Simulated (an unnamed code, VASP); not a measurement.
**Two plane-wave programs on Na4NbGaSi3O12**

```
Na Nb Ga Si O
1.0
     4.53054    2.61571    7.40045
    -4.53054    2.61571    7.40045
     0.00000   -5.23142    7.40045
Na Nb Ga Si O
8 2 2 6 24
Direct
  0.88476 0.62122 0.23795
  0.62122 0.23795 0.88476
  0.23795 0.88476 0.62122
  0.38476 0.73795 0.12122
  0.73795 0.12122 0.38476
  0.12122 0.38476 0.73795
  0.49526 0.49526 0.49526
  0.99526 0.99526 0.99526
  0.64669 0.64669 0.64669
  0.14669 0.14669 0.14669
  0.35097 0.35097 0.35097
  0.85097 0.85097 0.85097
  0.54520 0.96314 0.24744
  0.96314 0.24744 0.54520
  0.24744 0.54520 0.96314
  0.04520 0.74744 0.46314
  0.74744 0.46314 0.04520
  0.46314 0.04520 0.74744
  0.51645 0.14071 0.27364
  0.14071 0.27364 0.51645
  0.27364 0.51645 0.14071
  0.01645 0.77364 0.64071
  0.77364 0.64071 0.01645
  0.64071 0.01645 0.77364
  0.49198 0.85798 0.72660
  0.85798 0.72660 0.49198
  0.72660 0.49198 0.85798
  0.99198 0.22660 0.35798
  0.22660 0.35798 0.99198
  0.35798 0.99198 0.22660
  0.43246 0.22685 0.57473
  0.22685 0.57473 0.43246
  0.57473 0.43246 0.22685
  0.93246 0.07473 0.72685
  0.07473 0.72685 0.93246
  0.72685 0.93246 0.07473
  0.56122 0.77718 0.42755
  0.77718 0.42755 0.56122
  0.42755 0.56122 0.77718
  0.06122 0.92755 0.27718
  0.92755 0.27718 0.06122
  0.27718 0.06122 0.92755
```

Alike in both runs: task electric field gradients; functional r2SCAN; k mesh 3 × 3 × 3; occupations fermi-dirac, width 0.02 eV; no spin polarisation.

```csv
,VASP,unnamed code
version,VASP 6.6.1,unnamed code
potentials or method,"VASP PAW PBE potentials, release 64 (Na_pv, Nb_sv, Ga_d, Si, O)","plane-wave PAW, scalar-relativistic"
plane-wave cutoff (eV),520,500
valence electrons in the cell,276,292
```

|  | VASP | unnamed code | unnamed code less VASP |
| --- | --- | --- | --- |
| gap on the k mesh at the Fermi level (eV) | 3.05 | 3.06 | +0.015 |
| pressure (GPa) | -6.1 | -6.2 | -0.14 |
| traceless stress, the component that is largest in VASP (GPa) | 0.26 | 0.30 | +0.045 |
| rms of the force components (eV/Å) | 0.187 | 0.190 | +0.0035 |
| size of Vzz on the site where it differs most (V/Å²) | 48.9 | 52.4 | +3.47 |

VASP's potentials were made for PBE, not for r2SCAN. Atom by atom the forces differ by 0.026 eV/Å (rms over components). The functional is the same, so the differences come from potentials, cutoffs and numerics. VASP's potentials hold 276 valence electrons a cell and the unnamed code's 292, so a difference there can come from the potentials and not from the codes.

Cost of the runs:

|  | VASP | unnamed code |
| --- | --- | --- |
| wall time | not given | 257 s |
| run on | 1 MPI rank | 1 thread |
| processor | Intel Xeon Platinum 8481C (Sapphire Rapids) | Intel Xeon Platinum 8259CL (Skylake/Cascade Lake) |
| GPUs | 1 NVIDIA H100 GPU | none |
| launch command | `mpirun -np 1 vasp_std > vasp.out` | `dft run input.yaml --threads 1 --pin off --max-ram 2560MiB --backend cpu --events-out ev --progress --plain --runs-dir out` |

Each run was timed once on a shared host, so it is rough. A time includes anything else that the run computed. The unnamed code was a development build.
